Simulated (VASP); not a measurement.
Input of a VASP 6.6.1 run:

Contents of INCAR:

```
  PREC = Accurate
  ENCUT = 500
  EDIFF = 1E-6
  ISMEAR = 0
  SIGMA = 0.2
  LREAL = F
  LASPH = T
  NELM = 120
  ALGO = Normal
  ISIF = 2
  LWAVE = F
  LCHARG = F
  GGA = PE
  NBANDS = 51
  GGA_COMPAT = F
```

Contents of KPOINTS:

```
Automatic mesh
0
Gamma
  4 4 4
```

Contents of POSCAR:

```
SiPdRu5
1.0
    0.0000000000      4.1267405167      4.1267405167
    4.1267405167      0.0000000000      4.1267405167
    4.1267405167      4.1267405167      0.0000000000
Si Ru Pd
1 5 1
Direct
    0.2500000000      0.2500000000      0.2500000000
    0.7500000000      0.7500000000      0.7500000000
    0.1030023006      0.1030023006      0.1030023006
    0.1030023006      0.1030023006      0.6909930982
    0.1030023006      0.6909930982      0.1030023006
    0.6909930982      0.1030023006      0.1030023006
    0.5000000000      0.5000000000      0.5000000000
```

Potentials or basis: VASP PAW PBE potentials, release 64 (Si, Ru_pv, Pd).

Command:

```sh
$ cat potpaw_PBE.64/Si/POTCAR potpaw_PBE.64/Ru_pv/POTCAR potpaw_PBE.64/Pd/POTCAR > POTCAR
$ mpirun -np 1 vasp_std > vasp.out
```

Estimate the band gap on the k mesh.

zero (bands 42 and 43 overlap by 0.01 eV).

What does it give for the largest force?

0.010 eV/Å.

Estimate the pressure.

0.5 GPa.

Forces in eV/Å, atoms in the order of the input:
```
Si   0.000  0.000  0.000
Ru   0.000  0.000  0.000
Ru  -0.006 -0.006 -0.006
Ru   0.006  0.006 -0.006
Ru   0.006 -0.006  0.006
Ru  -0.006  0.006  0.006
Pd   0.000  0.000  0.000
```

The PBE single point behind this (7 atoms in its input) took 80 s of wall time on one MPI rank of Intel Xeon 8481C. The host was shared with other jobs.
